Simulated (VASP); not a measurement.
Crystal: ZrC.

```
CELL_PARAMETERS angstrom
3.19037 0.00000 0.00000
0.00000 3.19037 0.00000
0.00000 0.00000 3.19037
ATOMIC_POSITIONS crystal
Zr 0.00000 0.00000 0.00000
C 0.50000 0.50000 0.50000
```

The cell was generated, and may not be a known phase.

```yaml
Program: VASP 6.6.1
Task: relaxation of cell and atoms
Functional: PBE
Potentials_or_basis: VASP PAW PBE potentials, release 64 (Zr_sv, C)
Cutoff: 600 eV
k_mesh: 6 × 6 × 6
Occupations: gaussian, width 0.2 eV
Spin: no spin polarisation
```

At the start: pressure -29.2 GPa; volume 16.24 Å³/atom.

Question: Where does the relaxation end?

Answer: Over 4 steps the energy falls by 429.2 meV/atom and the volume is 12.50 Å³/atom (-23.0 %); space group Pm-3m (No. 221, to 0.1 Å) before and after.

Step by step:
| step | energy change (eV) | largest force (eV/Å) | pressure (GPa) | volume (Å³) |
| --- | --- | --- | --- | --- |
| 1 | 0.0000 | 0.0000 | -29.21 | 32.47 |
| 2 | -0.1790 | 0.0000 | 56.91 | 20.45 |
| 3 | -0.8576 | 0.0000 | -1.48 | 25.16 |
| 4 | -0.8585 | 0.0000 | -0.32 | 25.01 |

Final structure:
```yaml
crystal:
  lattice:
    - [2.92434, 0.00000, 0.00000]
    - [0.00000, 2.92434, 0.00000]
    - [0.00000, 0.00000, 2.92434]
  atoms:
    - { symbol: Zr, position: [0.00000, 0.00000, 0.00000] }
    - { symbol: C, position: [0.50000, 0.50000, 0.50000] }
```

Caveat: the volume moved by over 15 % at a fixed basis, so the end points are rough.

Time and hardware: the PBE cell relaxation behind this (2 atoms in its input) took 24 s on one MPI rank of Intel Xeon 8481C. Command: `mpirun -np 1 vasp_std > vasp.out`. The host was shared with other jobs, which can slow a run.
